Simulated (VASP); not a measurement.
Set up this calculation in VASP 6.6.1, as the native input.

```
Task                   : single point
Functional             : PBE
Potentials or basis    : VASP PAW PBE potentials, release 64 (Li_sv, O)
Cutoff                 : 750 eV
k mesh                 : 3 × 3 × 3
Occupations            : gaussian, width 0.15 eV
Spin                   : no spin polarisation
Dipole correction      : no
Further INCAR settings : ALGO = Normal; EDIFF = 1e-06; NBANDS = 21
```

The structure of Li2O lies in POSCAR:

```
Li2O
1.0
    5.0903446622      0.0000000000      0.0000000000
    0.0000000000      5.0903446622      0.0000000000
    0.0000000000      0.0000000000      4.2367000240
Li O
4 2
Direct
    0.2500005130      0.2500005130      0.0000000000
    0.7499994870      0.7499994870      0.0000000000
    0.7499994870      0.2500005130      0.0000000000
    0.2500005130      0.7499994870      0.0000000000
    0.0000000000      0.5000000000      0.0000000000
    0.5000000000      0.0000000000      0.0000000000
```

The cell was built from a structure type or drawn by symmetry, and may not be a known phase.

The input as run:

INCAR

```
PREC = Accurate ; ENCUT = 750
EDIFF = 1E-6 ; ISMEAR = 0
SIGMA = 0.15 ; LREAL = False
LASPH = True ; NELM = 120
ALGO = Normal ; ISIF = 2
LWAVE = False ; LCHARG = False
GGA = PE ; NBANDS = 21
GGA_COMPAT = False
```

KPOINTS

```
regular mesh
0
Gamma
  3 3 3
```

Potentials or basis: VASP PAW PBE potentials, release 64 (Li_sv, O).

Command:

```console
$ cat potpaw_PBE.64/Li_sv/POTCAR potpaw_PBE.64/O/POTCAR > POTCAR
$ mpirun -np 1 vasp_std > vasp.out
```

Results of the run:

| Item | Value |
| --- | --- |
| Pressure | 0.2 GPa |
| Band gap on the k mesh | 2.07 eV |

Caveat: the k points lie up to 0.49 Å⁻¹ apart.

Wall time 50 s on 1 thread of Intel Xeon 8259CL (shared host), peak memory 0.27 GiB.
